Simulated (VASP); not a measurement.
# Zn3Cu (Im-3m) in VASP: further runs

Zn3Cu is run at these levels: PBE; tasks: single point.

All numbers are computed with VASP 6.6.1; they aren't measurements. Logs are shortened: lines on timing, memory, paths and dates and some standing lists are left out, and cuts for length are marked.

### 1 The cell of the first run

The structure is cubic, space group Im-3m (No. 229). Conventional cell: a = 4.870 Å, b = 4.870 Å, c = 4.870 Å, α = 90.00°, β = 90.00°, γ = 90.00°. Within 3.2 Å of Zn (site symmetry 4/mmm) lie 4 Zn at 2.44 Å and 2 Cu at 2.44 Å. Cu (site symmetry m-3m) has 6 Zn at 2.44 Å within 3.2 Å.

The cell was built from a structure type or drawn by symmetry, and may not be a known phase.

### 2 Single point, PBE

INCAR reads:

```
SYSTEM = Zn3Cu
PREC = Accurate
ENCUT = 600
EDIFF = 1E-6
ISMEAR = 0
SIGMA = 0.1
LREAL = .False.
LASPH = .True.
NELM = 120
ALGO = Normal
ISIF = 2
LWAVE = .False.
LCHARG = .False.
GGA = PE
NBANDS = 32
GGA_COMPAT = .False.
```

KPOINTS reads:

```
Automatic mesh
0
Gamma
  6 6 6
  0 0 0
```

POSCAR reads:

```
Zn3Cu
1.0
   -2.4350835500      2.4350835500      2.4350835500
    2.4350835500     -2.4350835500      2.4350835500
    2.4350835500      2.4350835500     -2.4350835500
Zn Cu
3 1
Direct
    0.0000000000      0.5000000000      0.5000000000
    0.5000000000      0.0000000000      0.5000000000
    0.5000000000      0.5000000000      0.0000000000
    0.0000000000      0.0000000000      0.0000000000
```

Potentials or basis: VASP PAW PBE potentials, release 64 (Zn, Cu).

Command:

```
> cat potpaw_PBE.64/Zn/POTCAR potpaw_PBE.64/Cu/POTCAR > POTCAR
> mpirun -np 1 vasp_std > vasp.out
```

OUTCAR:

```text
SYSTEM = Zn3Cu
   PREC = Accurate
   ENCUT = 600
   EDIFF = 1E-6
   ISMEAR = 0
   LREAL = .False.
   LASPH = .True.
   NELM = 120
   ISIF = 2
   GGA = PE

 ion  position               nearest neighbor table
   1  0.000  0.500  0.500-   2 2.44   3 2.44   4 2.44   4 2.44   3 2.44   2 2.44
   2  0.500  0.000  0.500-   1 2.44   3 2.44   4 2.44   3 2.44   4 2.44   1 2.44
   3  0.500  0.500  0.000-   1 2.44   2 2.44   4 2.44   2 2.44   1 2.44   4 2.44
   4  0.000  0.000  0.000-   1 2.44   2 2.44   3 2.44   1 2.44   2 2.44   3 2.44

  LATTYP: Found a body centered cubic cell.
 ALAT       =     4.8701671000

  Lattice vectors:

 A1 = (  -2.4350835500,   2.4350835500,   2.4350835500)
 A2 = (   2.4350835500,  -2.4350835500,   2.4350835500)
 A3 = (   2.4350835500,   2.4350835500,  -2.4350835500)

Analysis of symmetry for initial positions (statically):
=====================================================================
 Subroutine PRICEL returns:
 Original cell was already a primitive cell.

 Routine SETGRP: Setting up the symmetry group for a
 body centered cubic supercell.

 Subroutine GETGRP returns: Found 48 space group operations
 (whereof 48 operations were pure point group operations)
 out of a pool of 48 trial point group operations.

The static configuration has the point symmetry O_h .

Analysis of symmetry for dynamics (positions and initial velocities):
=====================================================================
 Subroutine PRICEL returns:
 Original cell was already a primitive cell.

 Routine SETGRP: Setting up the symmetry group for a
 body centered cubic supercell.

 Subroutine GETGRP returns: Found 48 space group operations
 (whereof 48 operations were pure point group operations)
 out of a pool of 48 trial point group operations.

The dynamic configuration has the point symmetry O_h .

 Subroutine INISYM returns: Found 48 space group operations
 (whereof 48 operations are pure point group operations),
 and found     1 'primitive' translations

----------------------------------------------------------------------------------------

                                     Primitive cell

  volume of cell :      57.7566

[... 77 lines left out ...]
   ISPIN  =      1    spin polarized calculation?
   LNONCOLLINEAR =      F non collinear calculations
   LSORBIT =      F    spin-orbit coupling
   LASPH  =      T    aspherical Exc in radial PAW
   ENCUT  =  600.0 eV  44.10 Ry    6.64 a.u.   8.42  8.42  8.42*2*pi/ulx,y,z
   NELM   =    120;   NELMIN=  2; NELMDL= -5     # of ELM steps
   EDIFF  = 0.1E-05   stopping-criterion for ELM
   LREAL  =      F    real-space projection
   EDIFFG = 0.1E-04   stopping-criterion for IOM
   NSW    =      0    number of steps for IOM
   IBRION =     -1    ionic relax: 0-MD 1-quasi-New 2-CG
   NFREE  =      0    steps in history (QN), initial steepest desc. (CG)
   ISIF   =      2    stress and relaxation
   ISYM   =      2    0-nonsym 1-usesym 2-fastsym
   POTIM  = 0.5000    time-step for ionic-motion
   TEBEG  =    0.0;   TEEND  =   0.0 temperature during run
   PSTRESS=    0.0 pullay stress
   NELECT =      47.0000    total number of electrons
   NUPDOWN=      -1.0000    fix difference up-down
   EMIN   =  10.00;   EMAX   =-10.00  energy-range for DOS
   EFERMI =   0.00;   METHOD = LEGACY
   ISMEAR =     0;   SIGMA  =   0.10  broadening in eV -4-tet -1-fermi 0-gaus
   EFERMI_NEDOS =   21; number of points for ismear=-14 and -15
   IALGO  =     38    algorithm
   IMIX   =      4    mixing-type and parameters
     AMIX     =   0.40;   BMIX     =  1.00
     AMIX_MAG =   1.60;   BMIX_MAG =  1.00
  volume/ion in A,a.u.               =      14.44        97.44
  Fermi-wavevector in a.u.,A,eV,Ry     =   1.528411  2.888279 31.783771  2.336041
  Thomas-Fermi vector in A             =   2.636174
   LORBIT       =      0    0 simple, 1 ext, 2 COOP (PROOUT), +10 PAW based schemes
   GGA     = PE    functional components
   LHFCALC =     F    Hartree Fock is set to
   AEXX    =    0.0000 exact exchange contribution
   IVDW    =     0    specifies the selected vdW correction
   LEPSILON=     F    determine dielectric tensor
   LRPA    =     F    only Hartree local field effects (RPA)
 non-spin polarized calculation
 Gauss-broadening in eV      SIGMA  =   0.10
  energy-cutoff  :      600.00
  volume of cell :       57.76
 maximum number of plane-waves:      1961
 NGX is ok and might be reduce to    36
   NGX = 17   NGY = 17   NGZ = 17

 number of electron      46.9999972 magnetization

 Free energy of the ion-electron system (eV)
  ---------------------------------------------------
  ext. energy  EPLUGINS =         0.00000000
  ---------------------------------------------------
  free energy    TOTEN  =        -5.54620491 eV

  energy without entropy =       -5.54417959  energy(sigma->0) =       -5.54519225

 E-fermi :   3.9280     XC(G=0): -11.6974

 val. band max:        3.7998883311   @ k =   0.5000   0.0000   0.0000
 cond. band min:       4.0286282231   @ k =  -0.1667   0.1667   0.1667
 fundamental gap:      0.2287398921
 Fermi energy:         3.9279744636

 k-point     1 :       0.0000    0.0000    0.0000
  band No.  band energies     occupation
      1      -6.2128      2.00000
      2      -4.6039      2.00000
      3      -4.6039      2.00000
      4      -4.4824      2.00000
      5      -4.4824      2.00000
      6      -4.4824      2.00000
[... 549 lines left out ...]
     31      16.4357      0.00000
     32      16.4358      0.00000

------------------------ aborting loop because EDIFF is reached ----------------------------------------

  FORCE on cell =-STRESS in cart. coord.  units (eV):
  Direction    XX          YY          ZZ          XY          YZ          ZX
  --------------------------------------------------------------------------------------
  -------------------------------------------------------------------------------------
  Total        4.9367795      4.9367795      4.9367795     -0.0000000     -0.0000000     -0.0000000
  in kB      136.9470621    136.9470621    136.9470621     -0.0000000     -0.0000000     -0.0000000
  external PRESSURE =     136.9470621 kB  Pullay stress =       0.0000000 kB

 VOLUME and BASIS-vectors are now :
 -----------------------------------------------------------------------------
  energy-cutoff  :      600.00
  volume of cell :       57.76
      direct lattice vectors                 reciprocal lattice vectors
    -2.435083550  2.435083550  2.435083550     0.000000000  0.205331764  0.205331764
     2.435083550 -2.435083550  2.435083550     0.205331764  0.000000000  0.205331764
     2.435083550  2.435083550 -2.435083550     0.205331764  0.205331764  0.000000000

 POSITION                                       TOTAL-FORCE (eV/Angst)
 -----------------------------------------------------------------------------------
      2.43508      0.00000      0.00000         0.000000     -0.000000     -0.000000
      0.00000      2.43508      0.00000        -0.000000      0.000000      0.000000
      0.00000      0.00000      2.43508        -0.000000      0.000000     -0.000000
      0.00000      0.00000      0.00000        -0.000000     -0.000000      0.000000
 -----------------------------------------------------------------------------------
    total drift:                                0.000000      0.000000     -0.000000

  FREE ENERGIE OF THE ION-ELECTRON SYSTEM (eV)
  ---------------------------------------------------
  free  energy   TOTEN  =        -5.5462049082 eV

  energy  without entropy=       -5.5441795907  energy(sigma->0) =       -5.54519225
```

OSZICAR:

```text
N       E                     dE             d eps       ncg     rms          rms(c)
DAV:   1     0.324363936006E+03    0.32436E+03   -0.24391E+04  1064   0.262E+03
DAV:   2     0.192221727548E+02   -0.30514E+03   -0.29007E+03  1024   0.430E+02
DAV:   3    -0.635711117063E+01   -0.25579E+02   -0.24924E+02  1160   0.140E+02
DAV:   4    -0.676040470816E+01   -0.40329E+00   -0.40307E+00  1144   0.184E+01
DAV:   5    -0.676535144114E+01   -0.49467E-02   -0.49465E-02  1176   0.218E+00    0.106E+01
DAV:   6    -0.688561354679E+01   -0.12026E+00   -0.14901E+01  1368   0.772E+01    0.731E+00
DAV:   7    -0.555688291140E+01    0.13287E+01   -0.40092E+00  1152   0.784E+01    0.316E+00
DAV:   8    -0.556681218015E+01   -0.99293E-02   -0.52269E-01  1424   0.939E+00    0.182E+00
DAV:   9    -0.554655657103E+01    0.20256E-01   -0.10152E-01  1432   0.568E+00    0.205E-01
DAV:  10    -0.554632587994E+01    0.23069E-03   -0.76361E-03  1424   0.167E+00    0.926E-02
DAV:  11    -0.554622661466E+01    0.99265E-04   -0.13911E-03  1456   0.717E-01    0.440E-02
DAV:  12    -0.554621039699E+01    0.16218E-04   -0.12939E-04  1552   0.167E-01    0.156E-02
DAV:  13    -0.554620531037E+01    0.50866E-05   -0.12626E-05  1056   0.680E-02    0.403E-03
DAV:  14    -0.554620490822E+01    0.40214E-06   -0.28400E-06   800   0.165E-02
   1 F= -.55462049E+01 E0= -.55451922E+01  d E =-.202532E-02
```

Run time: 18 s. Hardware: 1 thread of Intel Xeon 6975P-C (Granite Rapids), shared host; peak memory 0.21 GiB.

What came out:

| Quantity | Value |
| --- | --- |
| Free energy | -5.5462 eV |
| Pressure | 13.7 GPa |
| Band gap on the k mesh | zero (an odd number of electrons rules out a gap without spin polarisation) |

Levels at points of the mesh, in eV from the Fermi level:
```tsv
k point	band 21	band 22	band 23	band 24	band 25	band 26	band 27	band 28
(0.00, 0.00, 0.00)	-3.10	1.45	1.45	1.45	2.28	2.28	2.28	4.55
(0.50, 0.00, 0.00)	-3.05	-3.05	-0.13	0.73	0.80	0.88	6.13	6.42
(0.50, 0.50, 0.50)	-3.01	-3.01	-3.01	-1.48	-1.14	-1.14	7.12	7.12
```

Caveat: the cell stands under pressure.

### 3 Single point, PBE

This run uses another cell than the first one, of 16.75 Å³/atom.

INCAR reads:

```
SYSTEM = Zn3Cu
ALGO     = Normal         ! electronic algorithm
EDIFF    = 1E-6           ! SCF threshold, eV
ENCUT    = 600            ! plane-wave cutoff, eV
GGA      = PE             ! functional
GGA_COMPAT= .FALSE.      
ISIF     = 2              ! what is computed and relaxed
ISMEAR   = 0              ! smearing method
LASPH    = .TRUE.         ! aspherical terms in the spheres
LCHARG   = .FALSE.        ! write CHGCAR
LREAL    = .FALSE.        ! projectors in reciprocal space
LWAVE    = .FALSE.        ! write WAVECAR
NBANDS   = 32             ! bands
NELM     = 120            ! most SCF steps
PREC     = Accurate       ! precision mode
SIGMA    = 0.1            ! smearing width, eV
```

KPOINTS reads:

```
k-points
0
G
  6 6 6
  0 0 0
```

POSCAR reads:

```
Zn3Cu
1.0
   -2.5585029458      2.5585029458      2.5585029458
    2.5585029458     -2.5585029458      2.5585029458
    2.5585029458      2.5585029458     -2.5585029458
Zn Cu
3 1
Direct
    0.0000000000      0.5000000000      0.5000000000
    0.5000000000      0.0000000000      0.5000000000
    0.5000000000      0.5000000000      0.0000000000
    0.0000000000      0.0000000000      0.0000000000
```

Potentials or basis: VASP PAW PBE potentials, release 64 (Zn, Cu).

Command:

```
> cat potpaw_PBE.64/Zn/POTCAR potpaw_PBE.64/Cu/POTCAR > POTCAR
> mpirun -np 1 vasp_std > vasp.out
```

Run time: 20 s. Hardware: 1 thread of Intel Xeon 6975P-C (Granite Rapids), shared host; peak memory 0.21 GiB.

The run converged. Its results:

```
Free energy            : -5.8991 eV
Pressure               : 0.2 GPa
Band gap on the k mesh : zero (an odd number of electrons rules out a gap without spin polarisation)
```

Levels at points of the mesh, in eV from the Fermi level:
| k point | band 20 | band 21 | band 22 | band 23 | band 24 | band 25 | band 26 | band 27 | band 28 | band 29 |
| --- | --- | --- | --- | --- | --- | --- | --- | --- | --- | --- |
| (0.00, 0.00, 0.00) | -2.59 | -2.59 | 1.63 | 1.63 | 1.63 | 2.41 | 2.41 | 2.41 | 3.60 | 3.60 |
| (0.50, 0.00, 0.00) | -2.86 | -2.53 | -2.53 | -0.22 | 0.68 | 0.93 | 1.13 | 5.74 | 6.04 | 7.32 |
| (0.50, 0.50, 0.50) | -2.53 | -2.51 | -2.51 | -2.51 | -1.50 | -1.13 | -1.13 | 6.56 | 6.56 | 6.56 |
